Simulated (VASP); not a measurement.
Here is a VASP 6.6.1 calculation.

File POSCAR:

```
AlCo
1.0
    2.8746996645      0.0000000000      0.0000000000
    0.0000000000      2.8746996645      0.0000000000
    0.0000000000      0.0000000000      2.8746996645
Co Al
1 1
Direct
    0.5000000000      0.5000000000      0.5000000000
    0.0000000000      0.0000000000      0.0000000000
```

Contents of INCAR.step1:

```
SYSTEM = AlCo
ALGO     = Normal         ! electronic algorithm
EDIFF    = 1E-5           ! SCF threshold, eV
ENCUT    = 520            ! plane-wave cutoff, eV
GGA      = PE             ! functional
ISIF     = 2              ! what is computed and relaxed
ISMEAR   = -1             ! smearing method
ISPIN    = 2              ! spin polarisation
LASPH    = .True.         ! aspherical terms in the spheres
LCHARG   = .False.        ! write CHGCAR
LMAXMIX  = 4              ! l up to which the mixer works
LORBIT   = 11             ! projections on sites
LREAL    = .False.        ! projectors in reciprocal space
LWAVE    = .True.         ! write WAVECAR
MAGMOM   = 2 0            ! initial moments
NBANDS   = 17             ! bands
NELM     = 150            ! most SCF steps
PREC     = Accurate       ! precision mode
SIGMA    = 0.05           ! smearing width, eV
```

The input INCAR.step2:

```
SYSTEM = AlCo
ALGO     = Normal         ! electronic algorithm
EDIFF    = 1E-6           ! SCF threshold, eV
ENCUT    = 520            ! plane-wave cutoff, eV
GGA      = PE             ! functional
HFSCREEN = 0.2079         ! screening, 1/A
ISIF     = 2              ! what is computed and relaxed
ISMEAR   = -1             ! smearing method
ISPIN    = 2              ! spin polarisation
ISTART   = 1            
LASPH    = .True.         ! aspherical terms in the spheres
LCHARG   = .False.        ! write CHGCAR
LHFCALC  = .True.         ! exact exchange
LMAXMIX  = 4              ! l up to which the mixer works
LORBIT   = 11             ! projections on sites
LREAL    = .False.        ! projectors in reciprocal space
LWAVE    = .False.        ! write WAVECAR
MAGMOM   = 2 0            ! initial moments
NBANDS   = 17             ! bands
NELM     = 150            ! most SCF steps
PREC     = Accurate       ! precision mode
PRECFOCK = Normal       
SIGMA    = 0.05           ! smearing width, eV
```

File KPOINTS:

```
k-points
0
Gamma
  6 6 6
  0 0 0
```

Potentials or basis: VASP PAW PBE potentials, release 64 (Co, Al).

Launch:

```console
$ cat potpaw_PBE.64/Co/POTCAR potpaw_PBE.64/Al/POTCAR > POTCAR
$ cp INCAR.step1 INCAR
$ mpirun -np 1 vasp_std > vasp.out
$ cp INCAR.step2 INCAR
$ mpirun -np 1 vasp_std > vasp.out
```

Q: Estimate the site moments.

A: Co +0.76; Al -0.05 μB.

Q: Predict the pressure.

A: -6.6 GPa.

Q: Estimate the net moment.

A: 0.50 μB per cell.

Caveat: the k points lie up to 0.36 Å⁻¹ apart; the PAW data sets were made with another functional, which shifts forces and pressure a little.

The HSE06 single point behind this (2 atoms in its input) took 2.1 h on one MPI rank of virtual AMD Turin. The host was shared, so the time is rough.
